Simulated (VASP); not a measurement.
# Sn2Te3O (I4/mmm) in VASP: notebook

Runs on Sn2Te3O. Level: PBE. Tasks: single point, relaxation of cell and atoms.

All numbers are computed with VASP 6.6.1; they aren't measurements. Logs are shortened: lines on timing, memory, paths and dates and some standing lists are left out, and cuts for length are marked.

## (1) The cell of the first run

Symmetry: I4/mmm, No. 139, tetragonal system. The conventional cell has a = 6.125 Å, b = 6.125 Å, c = 10.267 Å, α = 90.00°, β = 90.00°, γ = 90.00°. Within 4.1 Å of Sn (site symmetry -4m2) lie 8 Te at 3.12 to 4.00 Å and 4 O at 4.00 Å. Te (site symmetry 4mm) has 1 O at 1.99 Å within 2.6 Å. Te (site symmetry 4/mmm) has 2 Te at 3.15 Å and 8 Sn at 4.00 Å within 4.1 Å. O (site symmetry 4/mmm) has 2 Te at 1.99 Å within 2.6 Å.

The cell was generated, and may not be a known phase.

## (2) Single point, PBE

INCAR reads:

```
SYSTEM = Sn2Te3O
PREC = Accurate
ENCUT = 600
EDIFF = 1E-6
ISMEAR = 0
SIGMA = 0.1
LREAL = .False.
LASPH = .True.
NELM = 120
ALGO = Normal
ISIF = 2
LWAVE = .False.
LCHARG = .False.
GGA = PE
NBANDS = 35
GGA_COMPAT = .False.
```

KPOINTS reads:

```
regular mesh
0
Gamma
  4 4 4
  0 0 0
```

POSCAR reads:

```
Sn2Te3O
1.0
   -3.0623566160      3.0623566160      5.1335892689
    3.0623566160     -3.0623566160      5.1335892689
    3.0623566160      3.0623566160     -5.1335892689
Sn Te O
2 3 1
Direct
    0.7500000000      0.2500000000      0.5000000000
    0.2500000000      0.7500000000      0.5000000000
    0.6934494748      0.6934494748      0.0000000000
    0.3065505252      0.3065505252      0.0000000000
    0.0000000000      0.0000000000      0.0000000000
    0.5000000000      0.5000000000      0.0000000000
```

Potentials or basis: VASP PAW PBE potentials, release 64 (Sn_d, Te, O).

Run with:

```sh
cat potpaw_PBE.64/Sn_d/POTCAR potpaw_PBE.64/Te/POTCAR potpaw_PBE.64/O/POTCAR > POTCAR
mpirun -np 1 vasp_std > vasp.out
```

OUTCAR:

```text
SYSTEM = Sn2Te3O
   PREC = Accurate
   ENCUT = 600
   EDIFF = 1E-6
   ISMEAR = 0
   LREAL = .False.
   LASPH = .True.
   NELM = 120
   ISIF = 2
   GGA = PE

 ion  position               nearest neighbor table
   1  0.750  0.250  0.500-   4 3.12   3 3.12   4 3.12   3 3.12
   2  0.250  0.750  0.500-   4 3.12   3 3.12   4 3.12   3 3.12
   3  0.693  0.693  0.000-   6 1.99   1 3.12   2 3.12   1 3.12   2 3.12   5 3.15
   4  0.307  0.307  0.000-   6 1.99   2 3.12   1 3.12   2 3.12   1 3.12   5 3.15
   5  0.000  0.000  0.000-   3 3.15   4 3.15
   6  0.500  0.500  0.000-   3 1.99   4 1.99

  LATTYP: Found a body centered tetragonal cell.
 ALAT       =     6.1247132320
 C/A-ratio  =     1.6763525326

  Lattice vectors:

 A1 = (  -3.0623566160,   3.0623566160,   5.1335892689)
 A2 = (   3.0623566160,  -3.0623566160,   5.1335892689)
 A3 = (   3.0623566160,   3.0623566160,  -5.1335892689)

Analysis of symmetry for initial positions (statically):
=====================================================================
 Subroutine PRICEL returns:
 Original cell was already a primitive cell.

 Routine SETGRP: Setting up the symmetry group for a
 body centered tetragonal supercell.

 Subroutine GETGRP returns: Found 16 space group operations
 (whereof 16 operations were pure point group operations)
 out of a pool of 16 trial point group operations.

The static configuration has the point symmetry D_4h.

Analysis of symmetry for dynamics (positions and initial velocities):
=====================================================================
 Subroutine PRICEL returns:
 Original cell was already a primitive cell.

 Routine SETGRP: Setting up the symmetry group for a
 body centered tetragonal supercell.

 Subroutine GETGRP returns: Found 16 space group operations
 (whereof 16 operations were pure point group operations)
 out of a pool of 16 trial point group operations.

The dynamic configuration has the point symmetry D_4h.

 Subroutine INISYM returns: Found 16 space group operations
 (whereof 16 operations are pure point group operations),
 and found     1 'primitive' translations

----------------------------------------------------------------------------------------

                                     Primitive cell

  volume of cell :     192.5718

  direct lattice vectors                    reciprocal lattice vectors
    -3.062356616  3.062356616  5.133589269     0.000000000  0.163272950  0.097397741
     3.062356616 -3.062356616  5.133589269     0.163272950  0.000000000  0.097397741
     3.062356616  3.062356616 -5.133589269     0.163272950  0.163272950  0.000000000

  length of vectors
     6.716382573  6.716382573  6.716382573     0.190116744  0.190116744  0.230902821

  position of ions in fractional coordinates (direct lattice)
     0.750000000  0.250000000  0.500000000
     0.250000000  0.750000000  0.500000000
     0.693449475  0.693449475  0.000000000
     0.306550525  0.306550525  0.000000000
     0.000000000  0.000000000  0.000000000
     0.500000000  0.500000000  0.000000000

  ion indices of the primitive-cell ions
   primitive index   ion index
                 1           1
                 2           2
                 3           3
                 4           4
                 5           5
                 6           6

----------------------------------------------------------------------------------------

 KPOINTS: regular mesh

Automatic generation of k-mesh.
 Grid dimensions read from file:
 generate k-points for:    4    4    4

 Generating k-lattice:

  Cartesian coordinates                     Fractional coordinates (reciprocal lattice)
     0.000000000  0.040818238  0.024349435     0.250000000 -0.000000000  0.000000000
     0.040818238  0.000000000  0.024349435    -0.000000000  0.250000000  0.000000000
     0.040818238  0.040818238  0.000000000     0.000000000  0.000000000  0.250000000

  Length of vectors
     0.047529186  0.047529186  0.057725705

  Shift w.r.t. Gamma in fractional coordinates (k-lattice)
     0.000000000  0.000000000  0.000000000

 Subroutine IBZKPT returns following result:
 ===========================================

 Found     13 irreducible k-points:

 Following reciprocal coordinates:
            Coordinates               Weight
  0.000000  0.000000  0.000000      1.000000
  0.250000  0.000000  0.000000      8.000000
  0.500000  0.000000  0.000000      4.000000
  0.250000  0.250000  0.000000      8.000000
  0.500000  0.250000  0.000000     16.000000
 -0.250000  0.250000  0.000000      4.000000
  0.500000  0.500000  0.000000      2.000000
  0.250000  0.250000  0.250000      2.000000
 -0.250000  0.250000  0.250000      4.000000
  0.500000  0.500000  0.250000      4.000000
 -0.250000  0.500000  0.250000      8.000000
 -0.250000 -0.250000  0.250000      2.000000
  0.500000  0.500000  0.500000      1.000000
   k-points           NKPTS =     13   k-points in BZ     NKDIM =     13   number of bands    NBANDS=     35
   number of dos      NEDOS =    301   number of ions     NIONS =      6
   total plane-waves  NPLWV = 157464
   dimension x,y,z NGX =    54 NGY =   54 NGZ =   54
   dimension x,y,z NGXF=   108 NGYF=  108 NGZF=  108
   ions per type =               2   3   1
   NGX,Y,Z   is equivalent  to a cutoff of  13.37, 13.37, 13.37 a.u.
   NGXF,Y,Z  is equivalent  to a cutoff of  26.73, 26.73, 26.73 a.u.
 SYSTEM =  Sn2Te3O
   PREC   = accura    normal or accurate (medium, high low for compatibility)
   ISTART =      0    job   : 0-new  1-cont  2-samecut
   ICHARG =      2    charge: 1-file 2-atom 10-const
   ISPIN  =      1    spin polarized calculation?
   LNONCOLLINEAR =      F non collinear calculations
   LSORBIT =      F    spin-orbit coupling
   LASPH  =      T    aspherical Exc in radial PAW
   ENCUT  =  600.0 eV  44.10 Ry    6.64 a.u.  13.41 13.41 13.41*2*pi/ulx,y,z
   NELM   =    120;   NELMIN=  2; NELMDL= -5     # of ELM steps
   EDIFF  = 0.1E-05   stopping-criterion for ELM
   LREAL  =      F    real-space projection
   EDIFFG = 0.1E-04   stopping-criterion for IOM
   NSW    =      0    number of steps for IOM
   IBRION =     -1    ionic relax: 0-MD 1-quasi-New 2-CG
   NFREE  =      0    steps in history (QN), initial steepest desc. (CG)
   ISIF   =      2    stress and relaxation
   ISYM   =      2    0-nonsym 1-usesym 2-fastsym
   POTIM  = 0.5000    time-step for ionic-motion
   TEBEG  =    0.0;   TEEND  =   0.0 temperature during run
   PSTRESS=    0.0 pullay stress
   NELECT =      52.0000    total number of electrons
   NUPDOWN=      -1.0000    fix difference up-down
   EMIN   =  10.00;   EMAX   =-10.00  energy-range for DOS
   EFERMI =   0.00;   METHOD = LEGACY
   ISMEAR =     0;   SIGMA  =   0.10  broadening in eV -4-tet -1-fermi 0-gaus
   EFERMI_NEDOS =   21; number of points for ismear=-14 and -15
   IALGO  =     38    algorithm
   IMIX   =      4    mixing-type and parameters
     AMIX     =   0.40;   BMIX     =  1.00
     AMIX_MAG =   1.60;   BMIX_MAG =  1.00
  volume/ion in A,a.u.               =      32.10       216.59
  Fermi-wavevector in a.u.,A,eV,Ry     =   1.058145  1.999604 15.234038  1.119670
  Thomas-Fermi vector in A             =   2.193443
   LORBIT       =      0    0 simple, 1 ext, 2 COOP (PROOUT), +10 PAW based schemes
   GGA     = PE    functional components
   LHFCALC =     F    Hartree Fock is set to
   AEXX    =    0.0000 exact exchange contribution
   IVDW    =     0    specifies the selected vdW correction
   LEPSILON=     F    determine dielectric tensor
   LRPA    =     F    only Hartree local field effects (RPA)
 non-spin polarized calculation
 Gauss-broadening in eV      SIGMA  =   0.10
  energy-cutoff  :      600.00
  volume of cell :      192.57
 maximum number of plane-waves:      6452
 NGX is ok and might be reduce to    54

 number of electron      52.0000005 magnetization

 Free energy of the ion-electron system (eV)
  ---------------------------------------------------
  ext. energy  EPLUGINS =         0.00000000
  ---------------------------------------------------
  free energy    TOTEN  =       -22.30178813 eV

  energy without entropy =      -22.29381345  energy(sigma->0) =      -22.29780079

 E-fermi :   4.9926     XC(G=0):  -8.7403

 val. band max:        4.8665768899   @ k =   0.5000   0.5000   0.0000
 cond. band min:       5.0427925037   @ k =   0.5000   0.5000   0.2500
 fundamental gap:      0.1762156138
 Fermi energy:         4.9925618175

 k-point     1 :       0.0000    0.0000    0.0000
  band No.  band energies     occupation
      1     -17.0382      2.00000
      2     -17.0269      2.00000
      3     -17.0100      2.00000
      4     -17.0100      2.00000
      5     -17.0069      2.00000
      6     -17.0069      2.00000
[... 27 lines left out ...]
     34       9.5963      0.00000
     35      10.1701      0.00000

 k-point     2 :       0.2500    0.0000    0.0000
  band No.  band energies     occupation
      1     -17.0363      2.00000
      2     -17.0284      2.00000
      3     -17.0096      2.00000
      4     -17.0095      2.00000
      5     -17.0074      2.00000
      6     -17.0073      2.00000
[... 27 lines left out ...]
     34       9.6135      0.00000
     35       9.7927      0.00000

 k-point     3 :       0.5000    0.0000    0.0000
  band No.  band energies     occupation
      1     -17.0322      2.00000
      2     -17.0321      2.00000
      3     -17.0087      2.00000
      4     -17.0086      2.00000
      5     -17.0084      2.00000
      6     -17.0084      2.00000
[... 27 lines left out ...]
     34       9.0723      0.00000
     35      10.5462      0.00000
[... 305 lines left out ...]
 k-point    12 :      -0.2500   -0.2500    0.2500
  band No.  band energies     occupation
      1     -17.0376      2.00000
      2     -17.0274      2.00000
      3     -17.0098      2.00000
      4     -17.0098      2.00000
      5     -17.0070      2.00000
      6     -17.0070      2.00000
[... 27 lines left out ...]
     34      10.0585      0.00000
     35      10.0585      0.00000

 k-point    13 :       0.5000    0.5000    0.5000
  band No.  band energies     occupation
      1     -17.0371      2.00000
      2     -17.0279      2.00000
      3     -17.0096      2.00000
      4     -17.0096      2.00000
      5     -17.0071      2.00000
      6     -17.0071      2.00000
[... 27 lines left out ...]
     34      10.3448      0.00000
     35      10.7401      0.00000

------------------------ aborting loop because EDIFF is reached ----------------------------------------

  FORCE on cell =-STRESS in cart. coord.  units (eV):
  Direction    XX          YY          ZZ          XY          YZ          ZX
  --------------------------------------------------------------------------------------
  -------------------------------------------------------------------------------------
  Total        0.0433972      0.0433972     -0.3668703      0.0000000     -0.0000000      0.0000000
  in kB        0.3610602      0.3610602     -3.0523229      0.0000000     -0.0000000      0.0000000
  external PRESSURE =      -0.7767342 kB  Pullay stress =       0.0000000 kB

 VOLUME and BASIS-vectors are now :
 -----------------------------------------------------------------------------
  energy-cutoff  :      600.00
  volume of cell :      192.57
      direct lattice vectors                 reciprocal lattice vectors
    -3.062356616  3.062356616  5.133589269     0.000000000  0.163272950  0.097397741
     3.062356616 -3.062356616  5.133589269     0.163272950  0.000000000  0.097397741
     3.062356616  3.062356616 -5.133589269     0.163272950  0.163272950  0.000000000

 POSITION                                       TOTAL-FORCE (eV/Angst)
 -----------------------------------------------------------------------------------
      0.00000      3.06236      2.56679        -0.000000     -0.000000      0.000000
      3.06236      0.00000      2.56679        -0.000000     -0.000000      0.000000
      0.00000      0.00000      7.11977        -0.000000     -0.000000     -0.056261
      0.00000      0.00000      3.14741         0.000000      0.000000      0.056261
      0.00000      0.00000      0.00000        -0.000000     -0.000000      0.000000
      0.00000      0.00000      5.13359        -0.000000     -0.000000      0.000000
 -----------------------------------------------------------------------------------
    total drift:                               -0.000000      0.000000      0.000000

  FREE ENERGIE OF THE ION-ELECTRON SYSTEM (eV)
  ---------------------------------------------------
  free  energy   TOTEN  =       -22.3017881269 eV

  energy  without entropy=      -22.2938134496  energy(sigma->0) =      -22.29780079
```

Wall time 2.7 min (1 thread of Intel Xeon Platinum 8259CL at 2.50GHz (Skylake/Cascade Lake), shared host); peak memory 0.44 GiB.

Results:

- Free energy: -22.3018 eV
- Pressure: -0.1 GPa
- Largest force: 0.056 eV/Å
- Band gap on the k mesh: zero (bands 26 and 27 overlap by 0.99 eV)

Forces in eV/Å, atoms in the order of the input:
```
Sn   0.000  0.000  0.000
Sn   0.000  0.000  0.000
Te   0.000  0.000 -0.056
Te   0.000  0.000  0.056
Te   0.000  0.000  0.000
O    0.000  0.000  0.000
```

Stress tensor (GPa, compression positive):
```
 0.04  0.00  0.00
 0.00  0.04  0.00
 0.00  0.00 -0.31
```

Caveat: spin-orbit coupling is left out, which moves the levels of the heavy elements.

(Continued in part 2 of 2.)

The gap in the log of VASP goes by the Fermi energy; the results here count the filled bands.